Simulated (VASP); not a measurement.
Bi2Pd3Br, 6 atoms in the cell. It takes space group P4/mmm (No. 123, tetragonal). The conventional cell has a = 3.590 Å, b = 3.590 Å, c = 9.974 Å, α = 90.00°, β = 90.00°, γ = 90.00°. Bi (site symmetry 4mm) has 8 Pd at 2.94 to 3.05 Å and 1 Br at 3.29 Å and 5 Bi at 3.39 to 3.59 Å within 3.9 Å. Within 3.9 Å of Pd (site symmetry 4mm) lie 4 Bi at 2.94 Å and 4 Br at 3.12 Å and 6 Pd at 3.18 to 3.61 Å. Within 4.0 Å of Pd (site symmetry 4/mmm) lie 8 Bi at 3.05 Å and 6 Pd at 3.18 to 3.59 Å. Within 4.1 Å of Br (site symmetry 4/mmm) lie 8 Pd at 3.12 Å and 2 Bi at 3.29 Å and 4 Br at 3.59 Å. The cell was generated, and may not be a known phase.

* Program: VASP 6.6.1
* Task: single point
* Functional: PBE
* Potentials or basis: VASP PAW PBE potentials, release 64 (Bi_d, Pd, Br)
* Cutoff: 500 eV
* k mesh: 4 × 4 × 2
* Occupations: gaussian, width 0.2 eV
* Spin: no spin polarisation
* Dipole correction: no
* Further INCAR settings: ALGO = Normal; EDIFF = 1e-06; NBANDS = 42

Potentials or basis: VASP PAW PBE potentials, release 64 (Bi_d, Pd, Br).

Run with:

```sh
$ cat potpaw_PBE.64/Bi_d/POTCAR potpaw_PBE.64/Pd/POTCAR potpaw_PBE.64/Br/POTCAR > POTCAR
$ mpirun -np 1 vasp_std > vasp.out
```

Hardware: 1 thread of Intel(R) Xeon(R) Processor (Emerald Rapids), with other jobs on the host.

Question: Estimate the wall time of this run.

Answer: Wall time 76 s on 1 thread of Intel(R) Xeon(R) Processor (Emerald Rapids), on a shared host, peak memory 0.27 GiB. Counts: scf iterations 14, k points 12.
